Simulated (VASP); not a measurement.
# BeZn2Te3 (P6_3mc) in VASP: relaxation of cell and atoms with PBE

Aim: the relaxation of cell and atoms of BeZn2Te3 with PBE.

All numbers are computed with VASP 6.6.1; they aren't measurements. Logs are shortened: lines on timing, memory, paths and dates and some standing lists are left out, and cuts for length are marked.

**1. The cell of the first run**

The structure is hexagonal, space group P6_3mc (No. 186). The conventional cell has a = 4.241 Å, b = 4.241 Å, c = 20.995 Å, α = 90.00°, β = 90.00°, γ = 120.00°. Be (site symmetry 3m) has 4 Te at 2.46 to 2.56 Å within 3.3 Å. Zn (site symmetry 3m) has 4 Te at 2.63 to 2.67 Å within 3.5 Å. Zn (site symmetry 3m) has 4 Te at 2.64 to 2.66 Å within 3.5 Å. Within 3.3 Å of Te (site symmetry 3m) lie 1 Be at 2.46 Å and 3 Zn at 2.64 Å. Te (site symmetry 3m) has 3 Be at 2.56 Å and 1 Zn at 2.67 Å within 3.4 Å. Within 3.5 Å of Te (site symmetry 3m) lie 4 Zn at 2.63 to 2.66 Å.

**2. Relaxation of cell and atoms, PBE**

Input file INCAR:

```
PREC = Accurate ; ENCUT = 600
EDIFF = 1E-6 ; ISMEAR = 0
SIGMA = 0.02 ; LREAL = F
LASPH = T ; NELM = 60
ALGO = Normal ; ISIF = 3
LWAVE = F ; LCHARG = F
GGA = PE ; IBRION = 2
NSW = 100 ; EDIFFG = -0.01
```

Input file KPOINTS:

```
Automatic mesh
0
Gamma
  6 6 2
```

Input file POSCAR:

```
BeZn2Te3
1.0
    4.2410129888      0.0000000000      0.0000000000
   -2.1205064944      3.6728249861      0.0000000000
    0.0000000000      0.0000000000     20.9947218784
Be Zn Te
2 4 6
Direct
    0.3333333333      0.6666666667      0.0019471752
    0.6666666667      0.3333333333      0.5019471752
    0.3333333333      0.6666666667      0.3389763874
    0.3333333333      0.6666666667      0.6658256225
    0.6666666667      0.3333333333      0.1658256225
    0.6666666667      0.3333333333      0.8389763874
    0.3333333333      0.6666666667      0.1193013198
    0.3333333333      0.6666666667      0.4663443584
    0.3333333333      0.6666666667      0.7926051267
    0.6666666667      0.3333333333      0.2926051267
    0.6666666667      0.3333333333      0.6193013198
    0.6666666667      0.3333333333      0.9663443584
```

Potentials or basis: VASP PAW PBE potentials, release 64 (Be, Zn, Te).

Run with:

```bash
$ cat potpaw_PBE.64/Be/POTCAR potpaw_PBE.64/Zn/POTCAR potpaw_PBE.64/Te/POTCAR > POTCAR
$ mpirun -np 1 vasp_std > vasp.out
```

OUTCAR:

```text
PREC = Accurate
   ENCUT = 600
   EDIFF = 1E-6
   ISMEAR = 0
   LREAL = F
   LASPH = T
   NELM = 60
   ISIF = 3
   GGA = PE
   IBRION = 2
   NSW = 100
   EDIFFG = -0.01

 ion  position               nearest neighbor table
   1  0.333  0.667  0.002-   7 2.46  12 2.56  12 2.56  12 2.56
   2  0.667  0.333  0.502-  11 2.46   8 2.56   8 2.56   8 2.56
   3  0.333  0.667  0.339-  10 2.63  10 2.63  10 2.63   8 2.67
   4  0.333  0.667  0.666-  11 2.64  11 2.64  11 2.64   9 2.66
   5  0.667  0.333  0.166-   7 2.64   7 2.64   7 2.64  10 2.66
   6  0.667  0.333  0.839-   9 2.63   9 2.63   9 2.63  12 2.67
   7  0.333  0.667  0.119-   1 2.46   5 2.64   5 2.64   5 2.64
   8  0.333  0.667  0.466-   2 2.56   2 2.56   2 2.56   3 2.67
   9  0.333  0.667  0.793-   6 2.63   6 2.63   6 2.63   4 2.66
  10  0.667  0.333  0.293-   3 2.63   3 2.63   3 2.63   5 2.66
  11  0.667  0.333  0.619-   2 2.46   4 2.64   4 2.64   4 2.64
  12  0.667  0.333  0.966-   1 2.56   1 2.56   1 2.56   6 2.67

  LATTYP: Found a hexagonal cell.
 ALAT       =     4.2410129888
 C/A-ratio  =     4.9504026358

  Lattice vectors:

 A1 = (   4.2410129888,   0.0000000000,   0.0000000000)
 A2 = (  -2.1205064944,   3.6728249861,   0.0000000000)
 A3 = (   0.0000000000,   0.0000000000,  20.9947218784)

Analysis of symmetry for initial positions (statically):
=====================================================================
 Subroutine PRICEL returns:
 Original cell was already a primitive cell.

 Routine SETGRP: Setting up the symmetry group for a
 hexagonal supercell.

 Subroutine GETGRP returns: Found 12 space group operations
 (whereof  6 operations were pure point group operations)
 out of a pool of 24 trial point group operations.

The static configuration has the point symmetry C_3v.
 The point group associated with its full space group is C_6v.

Analysis of symmetry for dynamics (positions and initial velocities):
=====================================================================
 Subroutine PRICEL returns:
 Original cell was already a primitive cell.

 Routine SETGRP: Setting up the symmetry group for a
 hexagonal supercell.

 Subroutine GETGRP returns: Found 12 space group operations
 (whereof  6 operations were pure point group operations)
 out of a pool of 24 trial point group operations.

The dynamic configuration has the point symmetry C_3v.
 The point group associated with its full space group is C_6v.

 Subroutine INISYM returns: Found 12 space group operations
[... 94 lines left out ...]
   NGX,Y,Z   is equivalent  to a cutoff of  14.11, 14.11, 13.30 a.u.
   NGXF,Y,Z  is equivalent  to a cutoff of  28.22, 28.22, 26.61 a.u.
 SYSTEM =  unknown system
   PREC   = accura    normal or accurate (medium, high low for compatibility)
   ISTART =      0    job   : 0-new  1-cont  2-samecut
   ICHARG =      2    charge: 1-file 2-atom 10-const
   ISPIN  =      1    spin polarized calculation?
   LNONCOLLINEAR =      F non collinear calculations
   LSORBIT =      F    spin-orbit coupling
   LASPH  =      T    aspherical Exc in radial PAW
   ENCUT  =  600.0 eV  44.10 Ry    6.64 a.u.   8.47  8.47 41.93*2*pi/ulx,y,z
   NELM   =     60;   NELMIN=  2; NELMDL= -5     # of ELM steps
   EDIFF  = 0.1E-05   stopping-criterion for ELM
   LREAL  =      F    real-space projection
   EDIFFG = -.1E-01   stopping-criterion for IOM
   NSW    =    100    number of steps for IOM
   IBRION =      2    ionic relax: 0-MD 1-quasi-New 2-CG
   NFREE  =      1    steps in history (QN), initial steepest desc. (CG)
   ISIF   =      3    stress and relaxation
   ISYM   =      2    0-nonsym 1-usesym 2-fastsym
   POTIM  = 0.5000    time-step for ionic-motion
   TEBEG  =    0.0;   TEEND  =   0.0 temperature during run
   PSTRESS=    0.0 pullay stress
   NELECT =      88.0000    total number of electrons
   NUPDOWN=      -1.0000    fix difference up-down
   EMIN   =  10.00;   EMAX   =-10.00  energy-range for DOS
   EFERMI =   0.00;   METHOD = LEGACY
   ISMEAR =     0;   SIGMA  =   0.02  broadening in eV -4-tet -1-fermi 0-gaus
   EFERMI_NEDOS =   21; number of points for ismear=-14 and -15
   IALGO  =     38    algorithm
   IMIX   =      4    mixing-type and parameters
     AMIX     =   0.40;   BMIX     =  1.00
     AMIX_MAG =   1.60;   BMIX_MAG =  1.00
  volume/ion in A,a.u.               =      27.25       183.91
  Fermi-wavevector in a.u.,A,eV,Ry     =   1.056921  1.997291 15.198814  1.117081
  Thomas-Fermi vector in A             =   2.192174
   LORBIT       =      0    0 simple, 1 ext, 2 COOP (PROOUT), +10 PAW based schemes
   GGA     = PE    functional components
   LHFCALC =     F    Hartree Fock is set to
   AEXX    =    0.0000 exact exchange contribution
   IVDW    =     0    specifies the selected vdW correction
   LEPSILON=     F    determine dielectric tensor
   LRPA    =     F    only Hartree local field effects (RPA)
 conjugate gradient relaxation of ions
 non-spin polarized calculation
 Gauss-broadening in eV      SIGMA  =   0.02
  energy-cutoff  :      600.00
  volume of cell :      327.02
 maximum number of plane-waves:     11040
 NGX is ok and might be reduce to    36
   NGX = 17   NGY = 17   NGZ = 83

--------------------------------------- Ionic step        1  -------------------------------------------

 number of electron      87.9999986 magnetization

 Free energy of the ion-electron system (eV)
  ---------------------------------------------------
  ext. energy  EPLUGINS =         0.00000000
  ---------------------------------------------------
  free energy    TOTEN  =       -35.54484744 eV

  energy without entropy =      -35.54484744  energy(sigma->0) =      -35.54484744

------------------------ aborting loop because EDIFF is reached ----------------------------------------

  FORCE on cell =-STRESS in cart. coord.  units (eV):
  Direction    XX          YY          ZZ          XY          YZ          ZX
  --------------------------------------------------------------------------------------
  -------------------------------------------------------------------------------------
  Total        0.0437757      0.0437757      0.0756748      0.0000000      0.0000000      0.0000000
  in kB        0.2144688      0.2144688      0.3707505      0.0000000      0.0000000      0.0000000
  external PRESSURE =       0.2665627 kB  Pullay stress =       0.0000000 kB
[... 125 lines left out ...]
--------------------------------------- Ionic step        4  -------------------------------------------

 number of electron      87.9999994 magnetization

 Free energy of the ion-electron system (eV)
  ---------------------------------------------------
  ext. energy  EPLUGINS =         0.00000000
  ---------------------------------------------------
  free energy    TOTEN  =       -35.54523374 eV

  energy without entropy =      -35.54523374  energy(sigma->0) =      -35.54523374

 E-fermi :   3.6603     XC(G=0):  -8.8415

 val. band max:        3.5689623446   @ k =   0.0000   0.0000   0.0000
 cond. band min:       5.1343619706   @ k =   0.0000   0.0000   0.0000
 fundamental gap:      1.5653996260
 Fermi energy:         3.6603435591

 k-point     1 :       0.0000    0.0000    0.0000
  band No.  band energies     occupation
      1      -8.3200      2.00000
      2      -8.1823      2.00000
      3      -8.0553      2.00000
      4      -7.7352      2.00000
      5      -7.5469      2.00000
      6      -7.3489      2.00000
[... 798 lines left out ...]
  FREE ENERGIE OF THE ION-ELECTRON SYSTEM (eV)
  ---------------------------------------------------
  free  energy   TOTEN  =       -35.5452337417 eV

  energy  without entropy=      -35.5452337417  energy(sigma->0) =      -35.54523374

 reached required accuracy - stopping structural energy minimisation
```

CONTCAR:

```text
BeZn2Te3
   1.00000000000000
     4.2402881849697502    0.0000000000000000    0.0000000000000000
    -2.1201440924848751    3.6721972875702336   -0.0000000000000000
     0.0000000000000000    0.0000000000000000   21.0102592447098928
  Be              Zn              Te
     2     4     6
Direct
     0.3333333332999970    0.6666666667000030    0.0018848271294824
     0.6666666667000030    0.3333333332999970    0.5018848271294823
     0.3333333332999970    0.6666666667000030    0.3391767602798185
     0.3333333332999970    0.6666666667000030    0.6659727117361546
     0.6666666667000030    0.3333333332999970    0.1659727117361546
     0.6666666667000030    0.3333333332999970    0.8391767602798185
     0.3333333332999970    0.6666666667000030    0.1191532508241230
     0.3333333332999970    0.6666666667000030    0.4663413559999031
     0.3333333332999970    0.6666666667000030    0.7924710840305299
     0.6666666667000030    0.3333333332999970    0.2924710840305300
     0.6666666667000030    0.3333333332999970    0.6191532508241229
     0.6666666667000030    0.3333333332999970    0.9663413559999031

  0.00000000E+00  0.00000000E+00  0.00000000E+00
  0.00000000E+00  0.00000000E+00  0.00000000E+00
  0.00000000E+00  0.00000000E+00  0.00000000E+00
  0.00000000E+00  0.00000000E+00  0.00000000E+00
  0.00000000E+00  0.00000000E+00  0.00000000E+00
  0.00000000E+00  0.00000000E+00  0.00000000E+00
  0.00000000E+00  0.00000000E+00  0.00000000E+00
  0.00000000E+00  0.00000000E+00  0.00000000E+00
  0.00000000E+00  0.00000000E+00  0.00000000E+00
  0.00000000E+00  0.00000000E+00  0.00000000E+00
  0.00000000E+00  0.00000000E+00  0.00000000E+00
  0.00000000E+00  0.00000000E+00  0.00000000E+00
```

Run time: 24 min. Hardware: 1 thread of Oxide Virtual Turin-like, shared host; peak memory 0.65 GiB.

Results:

* Free energy: -35.5452 eV
* Relaxed volume: 27.26 Å³/atom
* Relaxed cell: a = 4.240 Å, b = 4.240 Å, c = 21.010 Å, α = 90.00°, β = 90.00°, γ = 120.00°
* Space group after relaxing (to 0.1 Å): P6_3mc (No. 186)
* Energy gained by relaxing: 0.0 meV/atom
* Ionic steps: 4
* Pressure after relaxing: 0.0 GPa
* Largest force after relaxing: 0.008 eV/Å
* Band gap on the k mesh: 1.57 eV

Forces on the atoms (eV/Å):
```
Be   0.000  0.000 -0.002
Be   0.000  0.000 -0.002
Zn   0.000  0.000  0.004
Zn   0.000  0.000 -0.004
Zn   0.000  0.000 -0.004
Zn   0.000  0.000  0.004
Te   0.000  0.000 -0.005
Te   0.000  0.000 -0.001
Te   0.000  0.000  0.008
Te   0.000  0.000  0.008
Te   0.000  0.000 -0.005
Te   0.000  0.000 -0.001
```

Step by step:
```tsv
step	energy change (eV)	largest force (eV/Å)	pressure (GPa)	volume (Å³)
1	0.0000	0.0305	0.03	327.02
2	-0.0002	0.0195	-0.01	327.24
3	-0.0003	0.0097	-0.04	327.43
4	-0.0004	0.0077	0.00	327.15
```

Final structure:
```yaml
crystal:
  lattice:
    - [4.24029, 0.00000, 0.00000]
    - [-2.12014, 3.67220, 0.00000]
    - [0.00000, 0.00000, 21.01026]
  atoms:
    - { symbol: Be, position: [0.33333, 0.66667, 0.00188] }
    - { symbol: Be, position: [0.66667, 0.33333, 0.50188] }
    - { symbol: Zn, position: [0.33333, 0.66667, 0.33918] }
    - { symbol: Zn, position: [0.33333, 0.66667, 0.66597] }
    - { symbol: Zn, position: [0.66667, 0.33333, 0.16597] }
    - { symbol: Zn, position: [0.66667, 0.33333, 0.83918] }
    - { symbol: Te, position: [0.33333, 0.66667, 0.11915] }
    - { symbol: Te, position: [0.33333, 0.66667, 0.46634] }
    - { symbol: Te, position: [0.33333, 0.66667, 0.79247] }
    - { symbol: Te, position: [0.66667, 0.33333, 0.29247] }
    - { symbol: Te, position: [0.66667, 0.33333, 0.61915] }
    - { symbol: Te, position: [0.66667, 0.33333, 0.96634] }
```

Caveat: spin-orbit coupling is left out, which moves the levels of the heavy elements. A k mesh can miss the band edges.
